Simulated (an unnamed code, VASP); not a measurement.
One calculation of Ga2N, two programs

INCAR

```
PREC = Accurate ; ENCUT = 600
EDIFF = 1E-6 ; ISMEAR = 0
SIGMA = 0.1 ; LREAL = F
LASPH = T ; NELM = 150
ALGO = Normal ; ISIF = 3
LWAVE = F ; LCHARG = F
ISPIN = 2 ; MAGMOM = 0 0 0 0 1 1
LORBIT = 11 ; GGA = PE
IBRION = 2 ; NSW = 90
EDIFFG = -0.04
```

KPOINTS

```
Automatic mesh
0
Gamma
  4 4 4
```

POSCAR

```
Ga2N
1.0
    0.0000000000      3.5638849300      3.5638849300
    3.5638849300      0.0000000000      3.5638849300
    3.5638849300      3.5638849300      0.0000000000
Ga N
4 2
Direct
    0.1250000000      0.1250000000      0.1250000000
    0.6250000000      0.1250000000      0.1250000000
    0.1250000000      0.1250000000      0.6250000000
    0.1250000000      0.6250000000      0.1250000000
    0.5000000000      0.5000000000      0.5000000000
    0.7500000000      0.7500000000      0.7500000000
```

Input for the unnamed code:

```yaml
crystal:
  lattice:
    - [0.0, 3.56388493, 3.56388493]
    - [3.56388493, 0.0, 3.56388493]
    - [3.56388493, 3.56388493, 0.0]
  atoms:
    - { symbol: Ga, position: [0.125, 0.125, 0.125] }
    - { symbol: Ga, position: [0.625, 0.125, 0.125] }
    - { symbol: Ga, position: [0.125, 0.125, 0.625] }
    - { symbol: Ga, position: [0.125, 0.625, 0.125] }
    - { symbol: "N", position: [0.5, 0.5, 0.5], spin: 1.0 }
    - { symbol: "N", position: [0.75, 0.75, 0.75], spin: 1.0 }
basis:
  ecutwfc: 420
kpoints:
  mp_grid: { grid: [4, 4, 4] }
hamiltonian:
  xc: pbe
scf:
  occupations: { method: gaussian, width: 0.1 }
  lower_state_search: "off"
output:
  forces: true
  stress: true
  eigenvalues: true
  populations: true
magnetization:
  spin_polarized: true
relax:
  adjacent_minimum: "off"
  f_tol: 0.04
  max_steps: 70
  cell: { stress_tol: 0.4 }
```

Change from the starting cell: species swapped into the LaIr2 type (Fd-3m, No. 227).

Alike in both runs: task relaxation of cell and atoms; functional PBE; k mesh 4 × 4 × 4; occupations gaussian, width 0.1 eV; collinear spin.

|  | VASP | unnamed code |
| --- | --- | --- |
| version | VASP 6.6.1 | unnamed code |
| potentials or method | VASP PAW PBE potentials, release 64 (Ga_d, N) | scalar-relativistic, plane waves, PAW |
| plane-wave cutoff (eV) | 600 | 420 |
| valence electrons in the cell | 62 | 62 |

|  | VASP | unnamed code | unnamed code less VASP |
| --- | --- | --- | --- |
| gap on the k mesh at the Fermi level, each at its own relaxed structure (eV) | none | none | - |
| net moment per atom (μB) | 0.45 | 0.45 | -0.003 |
| size of the moment on the site where the two differ most (μB) | 1.10 | 1.52 | +0.419 |
| relaxed volume (Å³/atom) | 17.24 | 17.07 | -0.169 |
| relaxed length of the cell vector where the two differ most in proportion (Å) | 5.269 | 5.252 | -0.0173 |

Site moments also hang on the region over which each program counts them. A gap of «none» marks a metal or a gap that the smearing closes.

The k mesh is coarse, so the values compare programs but aren't converged.

Run times:

|  | unnamed code | VASP |
| --- | --- | --- |
| wall time | 25 s | not given |
| run on | 1 thread | 1 core |
| processor | Arm Neoverse V1 | Intel Xeon 8259CL |
| launch command | `dft run input.yaml --threads 1 --pin off --max-ram 2560MiB --backend cpu --events-out ev --progress --plain --runs-dir out` | `mpirun -np 1 vasp_std > vasp.out` |

Each run was timed once on a host shared with other jobs, which can slow it. The unnamed code's time covers its whole relaxation, of 5 steps. The unnamed code was a development build. These times show the scale of the cost.
